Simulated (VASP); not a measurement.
Write the native input for VASP 6.6.1 that does the following.

```yaml
Task: single point
Functional: PBE
Potentials_or_basis: VASP PAW PBE potentials, release 64 (B, N)
Cutoff: 600 eV
k_mesh: 6 × 6 × 10
Occupations: gaussian, width 0.05 eV
Spin: no spin polarisation
Dipole_correction: no
Further_INCAR_settings: ALGO = Normal; EDIFF = 1e-06; NBANDS = 26
```

The structure of BN lies in POSCAR:

```
BN
1.0
    4.4226829661      0.0000000000     -0.2321908557
    0.0000000000      4.4226829661      0.0000000000
   -0.1338326592      0.0000000000      2.5491935092
B N
4 4
Direct
    0.1742811368      0.8257188632      0.5000000000
    0.3257188632      0.3257188632      0.0000000000
    0.6742811368      0.6742811368      0.0000000000
    0.8257188632      0.1742811368      0.5000000000
    0.8126115048      0.8126115048      0.5000000000
    0.3126115048      0.6873884952      0.0000000000
    0.6873884952      0.3126115048      0.0000000000
    0.1873884952      0.1873884952      0.5000000000
```

This cell differs from its parent crystal: engineering shear strain xz -0.1050, normal strain along z +0.0000.

These files were run (other wordings do the same):

INCAR

```
SYSTEM = BN
PREC = Accurate
ENCUT = 600
EDIFF = 1E-6
ISMEAR = 0
SIGMA = 0.05
LREAL = .False.
LASPH = .True.
NELM = 120
ALGO = Normal
ISIF = 2
LWAVE = .False.
LCHARG = .False.
GGA = PE
NBANDS = 26
GGA_COMPAT = .False.
```

KPOINTS

```
Automatic mesh
0
Gamma
  6 6 10
  0 0 0
```

Potentials or basis: VASP PAW PBE potentials, release 64 (B, N).

Command:

```sh
$ cat potpaw_PBE.64/B/POTCAR potpaw_PBE.64/N/POTCAR > POTCAR
$ mpirun -np 1 vasp_std > vasp.out
```

Results of the run:

```
Pressure               : 2.8 GPa
Largest force          : 0.715 eV/Å
Band gap on the k mesh : 4.61 eV (least direct gap 5.67 eV)
```

Caveat: the cell differs from its parent crystal (engineering shear strain xz -0.1050, normal strain along z +0.0000).

Wall time 3.9 min on 1 thread of Intel Xeon 8259CL, with other jobs on the host, peak memory 0.27 GiB.
